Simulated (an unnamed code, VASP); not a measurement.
## FeGe in VASP and in the unnamed code

```
Fe Ge
1.0
     4.68662    0.00000    0.00000
     0.00000    4.68662    0.00000
     0.00000    0.00000    4.68662
Fe Ge
4 4
Direct
  0.13247 0.13247 0.13247
  0.36753 0.86753 0.63247
  0.63247 0.36753 0.86753
  0.86753 0.63247 0.36753
  0.84084 0.84084 0.84084
  0.65916 0.15916 0.34084
  0.34084 0.65916 0.15916
  0.15916 0.34084 0.65916
```

Alike in both runs: functional PBEsol; k mesh 8 × 8 × 8; occupations gaussian, width 0.1 eV; collinear spin.

The unnamed code relaxed the structure, and its values are those at the end. VASP's run is a single point on that final structure, the one shown.

|  | VASP | unnamed code |
| --- | --- | --- |
| version | VASP 6.6.1 | unnamed code |
| potentials or method | VASP PAW PBE potentials, release 64 (Fe, Ge_d) | scalar-relativistic, plane waves, PAW |
| plane-wave cutoff (eV) | 520 | 420 |
| valence electrons in the cell | 88 | 120 |

```tsv
	VASP	unnamed code	unnamed code less VASP
gap on the k mesh at the Fermi level (eV)	none	none	-
pressure (GPa)	-9.0	-9.2	-0.21
rms of the force components (eV/Å)	0.007	0.001	-0.0065
net moment per atom (μB)	0.53	0.53	0.000
size of the moment on the site where the two differ most (μB)	0.08	0.05	-0.025
```

VASP's potentials were made for PBE, not for PBEsol. Site moments also hang on the region over which each program counts them. A gap of «none» marks a metal or a gap that the smearing closes. VASP's potentials hold 88 valence electrons a cell and the unnamed code's 120, so a difference there can come from the potentials and not from the codes. The unnamed code's warnings: stress scf threshold loose.

How long it took:

- unnamed code: 180 s of wall time on 2 threads of an Arm Neoverse V2, started by `dft run input.yaml --threads 2 --pin off --max-ram 5120MiB --backend cpu --events-out ev --progress --plain --runs-dir out`.

Each run was timed once on a host shared with other jobs, which can slow it. The unnamed code's time covers its whole relaxation, of 4 steps. The unnamed code was a development build.
